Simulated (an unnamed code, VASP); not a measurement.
**One calculation of Al2O3, two programs**

The input POSCAR:

```
Al2O3
1.0
    2.3795714516      1.3738462181      4.3316358130
   -2.3795714516      1.3738462181      4.3316358130
    0.0000000000     -2.7476924363      4.3316358130
Al O
4 6
Direct
    0.8502712851      0.8572191189      0.8447739812
    0.6480834301      0.6480834301      0.6480834301
    0.1480834301      0.1480834301      0.1480834301
    0.3519165699      0.3519165699      0.3519165699
    0.0563854984      0.4436145016      0.7500000000
    0.7500000000      0.0563854984      0.4436145016
    0.4436145016      0.7500000000      0.0563854984
    0.9436145016      0.5563854984      0.2500000000
    0.2500000000      0.9436145016      0.5563854984
    0.5563854984      0.2500000000      0.9436145016
```

File INCAR.step1:

```
PREC = Accurate
ENCUT = 660
ISMEAR = 0
SIGMA = 0.05
LREAL = False
LASPH = True
NELM = 120
NBANDS = 35
GGA = PE
ALGO = Normal
EDIFF = 1E-5
LWAVE = True
LCHARG = False
GGA_COMPAT = False
```

File INCAR.step2:

```
PREC = Accurate
ENCUT = 660
EDIFF = 1E-6
ISMEAR = 0
SIGMA = 0.05
LREAL = False
LASPH = True
NELM = 120
ALGO = Normal
ISIF = 2
LWAVE = False
LCHARG = False
METAGGA = R2SCAN
LMIXTAU = True
NBANDS = 35
ISTART = 1
GGA_COMPAT = False
```

Contents of KPOINTS:

```
Automatic mesh
0
Gamma
  6 6 6
```

Input for the unnamed code:

```yaml
crystal:
  lattice:
    - [2.3795714516, 1.3738462181, 4.331635813]
    - [-2.3795714516, 1.3738462181, 4.331635813]
    - [0.0, -2.7476924363, 4.331635813]
  atoms:
    - { symbol: Al, position: [0.8502712851, 0.8572191189, 0.8447739812] }
    - { symbol: Al, position: [0.6480834301, 0.6480834301, 0.6480834301] }
    - { symbol: Al, position: [0.1480834301, 0.1480834301, 0.1480834301] }
    - { symbol: Al, position: [0.3519165699, 0.3519165699, 0.3519165699] }
    - { symbol: O, position: [0.0563854984, 0.4436145016, 0.75] }
    - { symbol: O, position: [0.75, 0.0563854984, 0.4436145016] }
    - { symbol: O, position: [0.4436145016, 0.75, 0.0563854984] }
    - { symbol: O, position: [0.9436145016, 0.5563854984, 0.25] }
    - { symbol: O, position: [0.25, 0.9436145016, 0.5563854984] }
    - { symbol: O, position: [0.5563854984, 0.25, 0.9436145016] }
basis:
  ecutwfc: 500
kpoints:
  mp_grid: { grid: [6, 6, 6] }
hamiltonian:
  xc: r2scan
scf:
  occupations: { method: gaussian, width: 0.05 }
output:
  forces: true
  stress: true
  eigenvalues: true
```

Alike in both runs: task single point; functional r2SCAN; k mesh 6 × 6 × 6; occupations gaussian, width 0.05 eV; no spin polarisation.

|  | VASP | unnamed code |
| --- | --- | --- |
| version | VASP 6.6.1 | unnamed code |
| potentials or method | VASP PAW PBE potentials, release 64 (Al, O), cutoff 660 eV | scalar-relativistic, plane waves, PAW |
| valence electrons in the cell | 48 | 48 |

|  | VASP | unnamed code | unnamed code less VASP |
| --- | --- | --- | --- |
| gap on the k mesh at the Fermi level (eV) | 7.15 | 7.13 | -0.021 |
| least direct gap on the mesh (eV) | 7.15 | 7.13 | -0.021 |
| pressure (GPa) | -0.9 | 0.0 | +0.89 |
| traceless stress, the component that is largest in VASP (GPa) | 0.33 | 0.32 | -0.010 |
| rms of the force components (eV/Å) | 0.132 | 0.132 | -0.0003 |

VASP's potentials were made for PBE, not for r2SCAN. Atom by atom the forces differ by 0.010 eV/Å (rms over components).

Time and hardware:

|  | unnamed code | VASP |
| --- | --- | --- |
| wall time | 14 s | not given |
| run on | 2 threads | 1 core |
| processor | AMD EPYC 9R45 (Zen 5) | AMD EPYC 9R45 (Zen 5) |
| launch command | `dft run input.yaml --threads 2 --pin off --max-ram 5120MiB --backend cpu --events-out ev --progress --plain --runs-dir out` | `mpirun -np 1 vasp_std > vasp.out` |

Each time is that of a single run on a shared host, so it is rough. A time includes anything else that the run computed. The unnamed code was a development build. These times show the scale of the cost.
